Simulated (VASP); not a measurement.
# HoAuF4 (F222) in VASP: relaxation of cell and atoms with PBE

Aim: the relaxation of cell and atoms of HoAuF4 with PBE.

Everything below comes from runs of VASP 6.6.1. Logs are shortened: lines on timing, memory, paths and dates and some standing lists are left out, and cuts for length are marked.

### Step 1. The cell of the first run

It takes space group F222 (No. 22, orthorhombic). Conventional cell: a = 5.445 Å, b = 8.712 Å, c = 8.954 Å, α = 90.00°, β = 90.00°, γ = 90.00°. Ho (site symmetry 222) has 10 F at 2.72 to 3.41 Å and 4 Au at 3.41 Å within 3.6 Å. Au (site symmetry 222) has 12 F at 2.72 to 3.41 Å and 4 Ho at 3.41 Å within 3.6 Å. Within 1.6 Å of F (site symmetry 222) lie 2 F at 1.19 Å. Within 1.6 Å of F (site symmetry 2) lie 1 F at 1.19 Å. F (site symmetry 222) has 2 Ho at 2.72 Å and 8 F at 2.77 to 3.41 Å and 4 Au at 3.41 Å within 3.6 Å.

The cell was generated, and may not be a known phase.

### Step 2. Relaxation of cell and atoms, PBE

INCAR reads:

```
  PREC = Accurate
  ENCUT = 600
  EDIFF = 1E-7
  ISMEAR = 0
  SIGMA = 0.15
  LREAL = F
  LASPH = T
  NELM = 200
  ALGO = Normal
  ISIF = 3
  LWAVE = F
  LCHARG = F
  GGA = PE
  IBRION = 2
  NSW = 36
  EDIFFG = -0.08
  GGA_COMPAT = F
  NELMIN = 4
  LMAXMIX = 6
```

KPOINTS reads:

```
Automatic mesh
0
Gamma
  3 3 3
```

POSCAR reads:

```
HoAuF4
1.0
    0.0000000000      4.3561831500      4.4768753100
    2.7227326800      0.0000000000      4.4768753100
    2.7227326800      4.3561831500      0.0000000000
Ho Au F
1 1 4
Direct
    0.5000000000      0.5000000000      0.5000000000
    0.7500000000      0.7500000000      0.7500000000
    0.2500000000      0.2500000000      0.2500000000
    0.1169462100      0.1169462100      0.3830537900
    0.3830537900      0.3830537900      0.1169462100
    0.0000000000      0.0000000000      0.0000000000
```

Potentials or basis: VASP PAW PBE potentials, release 64 (Ho_3, Au, F), 4f in core.

On the command line:

```sh
> cat potpaw_PBE.64/Ho_3/POTCAR potpaw_PBE.64/Au/POTCAR potpaw_PBE.64/F/POTCAR > POTCAR
> mpirun -np 1 vasp_std > vasp.out
```

OUTCAR:

```text
PREC = Accurate
   ENCUT = 600
   EDIFF = 1E-7
   ISMEAR = 0
   LREAL = F
   LASPH = T
   NELM = 200
   ISIF = 3
   GGA = PE
   IBRION = 2
   NSW = 36
   EDIFFG = -0.08
   NELMIN = 4

 ion  position               nearest neighbor table
   1  0.500  0.500  0.500-   6 2.72   6 2.72   5 2.77   5 2.77   4 2.77   4 2.77   2 3.41   2 3.41
                             2 3.41   2 3.41
   2  0.750  0.750  0.750-   3 2.72   3 2.72   1 3.41   1 3.41   1 3.41   1 3.41
   3  0.250  0.250  0.250-   4 1.19   5 1.19   2 2.72   2 2.72
   4  0.117  0.117  0.383-   3 1.19   1 2.77   1 2.77
   5  0.383  0.383  0.117-   3 1.19   1 2.77   1 2.77
   6  0.000  0.000  0.000-   1 2.72   1 2.72

  LATTYP: Found a face centered orthorhombic cell.
 ALAT       =     5.4454653600
 B/A-ratio  =     1.5999305338
 C/A-ratio  =     1.6442581172

  Lattice vectors:

 A1 = (   0.0000000000,   4.3561831500,   4.4768753100)
 A2 = (   2.7227326800,   0.0000000000,   4.4768753100)
 A3 = (   2.7227326800,   4.3561831500,   0.0000000000)

Analysis of symmetry for initial positions (statically):
=====================================================================
 Subroutine PRICEL returns:
 Original cell was already a primitive cell.

 Routine SETGRP: Setting up the symmetry group for a
 face centered orthorhombic supercell.

 Subroutine GETGRP returns: Found  4 space group operations
 (whereof  4 operations were pure point group operations)
 out of a pool of  8 trial point group operations.

The static configuration has the point symmetry D_2 .

Analysis of symmetry for dynamics (positions and initial velocities):
=====================================================================
 Subroutine PRICEL returns:
 Original cell was already a primitive cell.

 Routine SETGRP: Setting up the symmetry group for a
 face centered orthorhombic supercell.

 Subroutine GETGRP returns: Found  4 space group operations
 (whereof  4 operations were pure point group operations)
 out of a pool of  8 trial point group operations.

The dynamic configuration has the point symmetry D_2 .

 Subroutine INISYM returns: Found  4 space group operations
 (whereof  4 operations are pure point group operations),
 and found     1 'primitive' translations

----------------------------------------------------------------------------------------

                                     Primitive cell

  volume of cell :     106.1979

[... 93 lines left out ...]
   EFERMI =   0.00;   METHOD = LEGACY
   ISMEAR =     0;   SIGMA  =   0.15  broadening in eV -4-tet -1-fermi 0-gaus
   EFERMI_NEDOS =   21; number of points for ismear=-14 and -15
   IALGO  =     38    algorithm
   IMIX   =      4    mixing-type and parameters
     AMIX     =   0.40;   BMIX     =  1.00
     AMIX_MAG =   1.60;   BMIX_MAG =  1.00
  volume/ion in A,a.u.               =      17.70       119.44
  Fermi-wavevector in a.u.,A,eV,Ry     =   1.256367  2.374189 21.476227  1.578458
  Thomas-Fermi vector in A             =   2.390078
   LORBIT       =      0    0 simple, 1 ext, 2 COOP (PROOUT), +10 PAW based schemes
   GGA     = PE    functional components
   LHFCALC =     F    Hartree Fock is set to
   AEXX    =    0.0000 exact exchange contribution
   IVDW    =     0    specifies the selected vdW correction
   LEPSILON=     F    determine dielectric tensor
   LRPA    =     F    only Hartree local field effects (RPA)
 conjugate gradient relaxation of ions
 non-spin polarized calculation
 Gauss-broadening in eV      SIGMA  =   0.15
  energy-cutoff  :      600.00
  volume of cell :      106.20
 maximum number of plane-waves:      3575
 NGX is ok and might be reduce to    50

--------------------------------------- Ionic step        1  -------------------------------------------

 number of electron      47.9999997 magnetization

 Free energy of the ion-electron system (eV)
  ---------------------------------------------------
  ext. energy  EPLUGINS =         0.00000000
  ---------------------------------------------------
  free energy    TOTEN  =        -8.94276930 eV

  energy without entropy =       -8.94211384  energy(sigma->0) =       -8.94244157

------------------------ aborting loop because EDIFF is reached ----------------------------------------

  FORCE on cell =-STRESS in cart. coord.  units (eV):
  Direction    XX          YY          ZZ          XY          YZ          ZX
  --------------------------------------------------------------------------------------
  -------------------------------------------------------------------------------------
  Total       -6.6679528     -8.3944065     89.9129424      0.0000000      0.0000000      0.0000000
  in kB     -100.5974492   -126.6439498   1356.4902086      0.0000000      0.0000000      0.0000000
  external PRESSURE =     376.4162699 kB  Pullay stress =       0.0000000 kB
[... 101 lines left out ...]
  FREE ENERGIE OF THE ION-ELECTRON SYSTEM (eV)
  ---------------------------------------------------
  free  energy   TOTEN  =       -25.6470412241 eV

  energy  without entropy=      -25.6358547222  energy(sigma->0) =      -25.64144797

 E-fermi :  -0.5995     XC(G=0):  -8.2932

 val. band max:       -0.6577616280   @ k =   0.3333   0.3333   0.0000
 cond. band min:      -0.3458718985   @ k =   0.3333   0.3333   0.0000
 fundamental gap:      0.3118897295
 Fermi energy:        -0.5995330693

 k-point     1 :       0.0000    0.0000    0.0000
  band No.  band energies     occupation
      1     -25.9924      2.00000
      2     -25.4637      2.00000
      3     -25.4297      2.00000
      4     -22.0569      2.00000
      5     -21.6695      2.00000
      6     -20.9713      2.00000
[... 237 lines left out ...]
     27       2.6568      0.00000
     28       2.9515      0.00000

[... ionic steps 4 to 17 ...]

--------------------------------------- Ionic step       18  -------------------------------------------

 number of electron      47.9999995 magnetization

------------------------ aborting loop because EDIFF is reached ----------------------------------------
[... 75 lines left out ...]
--------------------------------------- Ionic step       20  -------------------------------------------

 number of electron      47.9999998 magnetization

 Free energy of the ion-electron system (eV)
  ---------------------------------------------------
  ext. energy  EPLUGINS =         0.00000000
  ---------------------------------------------------
  free energy    TOTEN  =       -28.72990053 eV

  energy without entropy =      -28.71505569  energy(sigma->0) =      -28.72247811

 E-fermi :   2.0643     XC(G=0):  -9.2779

 val. band max:        1.9902197574   @ k =   0.0000   0.0000   0.0000
 cond. band min:       2.5528635561   @ k =   0.3333   0.3333   0.0000
 fundamental gap:      0.5626437987
 Fermi energy:         2.0643120365

 k-point     1 :       0.0000    0.0000    0.0000
  band No.  band energies     occupation
      1     -22.9528      2.00000
      2     -22.4474      2.00000
      3     -22.4410      2.00000
      4     -21.8823      2.00000
      5     -20.9387      2.00000
      6     -20.9185      2.00000
[... 270 lines left out ...]
  FREE ENERGIE OF THE ION-ELECTRON SYSTEM (eV)
  ---------------------------------------------------
  free  energy   TOTEN  =       -28.7299005307 eV

  energy  without entropy=      -28.7150556917  energy(sigma->0) =      -28.72247811

 reached required accuracy - stopping structural energy minimisation
```

OSZICAR:

```text
N       E                     dE             d eps       ncg     rms          rms(c)
DAV:   1     0.659867850097E+03    0.65987E+03   -0.23714E+04   464   0.185E+03
DAV:   2     0.663363160823E+02   -0.59353E+03   -0.57421E+03   752   0.560E+02
DAV:   3    -0.660638541511E+01   -0.72943E+02   -0.69366E+02   764   0.171E+02
[... 260 lines left out ...]
DAV:   5    -0.287298954542E+02    0.24874E-04   -0.24545E-04   648   0.143E-01    0.538E-02
DAV:   6    -0.287298985003E+02   -0.30461E-05   -0.23001E-05   660   0.437E-02    0.209E-02
DAV:   7    -0.287299008042E+02   -0.23039E-05   -0.63044E-06   544   0.229E-02    0.542E-03
DAV:   8    -0.287299004427E+02    0.36150E-06   -0.66908E-07   620   0.805E-03    0.188E-03
DAV:   9    -0.287299005307E+02   -0.88023E-07   -0.10662E-07   304   0.337E-03
  20 F= -.28729901E+02 E0= -.28722478E+02  d E =-.589521E-02
```

Wall time 11 min (1 thread of Intel Xeon 6975P-C (Granite Rapids), shared host); peak memory 0.31 GiB.

What came out:

```
Free energy                           : -28.7299 eV
Relaxed volume                        : 16.74 Å³/atom
Relaxed cell                          : a = 7.103 Å, b = 6.353 Å, c = 4.431 Å, α = 80.25°, β = 61.82°, γ = 37.93°
Space group after relaxing (to 0.1 Å) : F222 (No. 22)
Energy gained by relaxing             : 3297.9 meV/atom
Ionic steps                           : 20
Pressure after relaxing               : 0.0 GPa
Largest force after relaxing          : 0.016 eV/Å
Band gap on the k mesh                : 0.09 eV (least direct gap 1.39 eV)
```

Forces on the atoms (eV/Å):
```
Ho   0.000  0.000  0.000
Au   0.000  0.000  0.000
F    0.000  0.000  0.000
F    0.000  0.000  0.016
F    0.000  0.000 -0.016
F    0.000  0.000  0.000
```

The path:
```
step  energy change (eV)  largest force (eV/Å)  pressure (GPa)  volume (Å³)
   1              0.0000               39.0362           37.64       106.20
   2             -9.5524                0.9037          -33.91       161.48
   3            -16.7043                0.7785          -14.69       131.01
   4            -16.7040                0.7902          -14.58       130.55
   5            -16.6821                0.8563          -14.21       128.13
   6            -19.0185                0.9026           -3.90       100.64
   7            -19.1276                0.9745            0.85        95.63
   8            -19.1278                0.9857            1.55        95.04
   9            -19.2853                1.0367            1.79        95.07
  10            -19.3701                0.8454            2.59        95.03
  11            -19.3750                0.7516            3.01        95.00
  12            -19.4743                0.5059            0.57        97.69
  13            -19.5044                0.2558           -1.26       100.11
  14            -19.6013                0.1812           -1.03       100.13
  15            -19.7355                0.0266           -0.47        99.96
  16            -19.7428                0.0853           -0.38        99.83
  17            -19.7812                0.0511            1.18        99.10
  18            -19.7812                0.0503            1.22        99.08
  19            -19.7852                0.0022           -0.69       101.22
  20            -19.7871                0.0156           -0.04       100.43
```

Final structure:
```yaml
crystal:
  lattice:
    - [0.00000, 3.85545, 5.96602]
    - [2.18317, 0.00000, 5.96602]
    - [2.18317, 3.85545, 0.00000]
  atoms:
    - { symbol: Ho, position: [0.50000, 0.50000, 0.50000] }
    - { symbol: Au, position: [0.75000, 0.75000, 0.75000] }
    - { symbol: F, position: [0.25000, 0.25000, 0.25000] }
    - { symbol: F, position: [0.94263, 0.94263, 0.55737] }
    - { symbol: F, position: [0.55737, 0.55737, 0.94263] }
    - { symbol: F, position: [0.00000, 0.00000, 0.00000] }
```

Levels at points of the mesh, in eV from the valence-band top:
| k point | band 21 | band 22 | band 23 | band 24 | band 25 | band 26 | band 27 | band 28 |
| --- | --- | --- | --- | --- | --- | --- | --- | --- |
| (0.00, 0.00, 0.00) | -2.43 | -2.11 | -1.89 | -1.31 | 0.09 | 3.84 | 4.16 | 4.84 |

Caveat: the k points lie up to 0.58 Å⁻¹ apart in the final cell; the standard files for N, O and F lose accuracy on very short bonds; the smearing spreads over this small gap; a cell axis changed by over 15 % at a fixed basis, so the end point is rough; spin-orbit coupling is left out, which moves the levels of the heavy elements; the 4f electrons are frozen in the core, so they carry no moment and show no levels.

The gap in the log of VASP goes by the Fermi energy; the results here count the filled bands.